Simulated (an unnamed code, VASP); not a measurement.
# MnS: VASP beside the unnamed code

```
CELL_PARAMETERS angstrom
-2.62184 -2.62184 5.26561
-5.26561 -2.62184 2.62184
-2.62184 -5.26561 2.62184
ATOMIC_POSITIONS crystal
Mn 0.00000 0.00000 0.00000
Mn 0.50000 0.50000 0.50000
S 0.25000 0.25000 0.25000
S 0.75000 0.75000 0.75000
```

Alike in both runs: task single point; functional PBE; k mesh 8 × 8 × 8; occupations gaussian, width 0.05 eV; collinear spin; Hubbard terms Mn d U = 3.9 eV.

|  | VASP | unnamed code |
| --- | --- | --- |
| version | VASP 6.6.1 | unnamed code |
| potentials or method | VASP PAW PBE potentials, release 64 (Mn_pv, S) | scalar-relativistic, plane waves, PAW |
| plane-wave cutoff (eV) | 520 | 420 |
| valence electrons in the cell | 38 | 42 |

|  | VASP | unnamed code | unnamed code less VASP |
| --- | --- | --- | --- |
| gap on the k mesh at the Fermi level (eV) | 2.30 | 2.23 | -0.073 |
| least direct gap on the mesh (eV) | 2.80 | 2.72 | -0.076 |
| pressure (GPa) | -0.5 | 0.0 | +0.54 |
| net moment per atom (μB) | 0.00 | 0.00 | 0.000 |
| size of the moment on the site where the two differ most (μB) | 4.53 | 4.45 | -0.073 |

Site moments also hang on the region over which each program counts them. The programs project onto different local orbitals, so the same U acts differently, and such runs can settle in different states. VASP's potentials hold 38 valence electrons a cell and the unnamed code's 42, so a difference there can come from the potentials and not from the codes. The unnamed code's warnings: stability check not made.

Run times:

- unnamed code: 10 s of wall time on 2 threads of an Arm Neoverse V2, started by `dft run input.yaml --threads 2 --pin off --max-ram 5120MiB --backend cpu --events-out ev --progress --plain --runs-dir out`.

Each run was timed once on a host shared with other jobs, which can slow it. A run may also have computed things that aren't shown. The unnamed code was a development build.
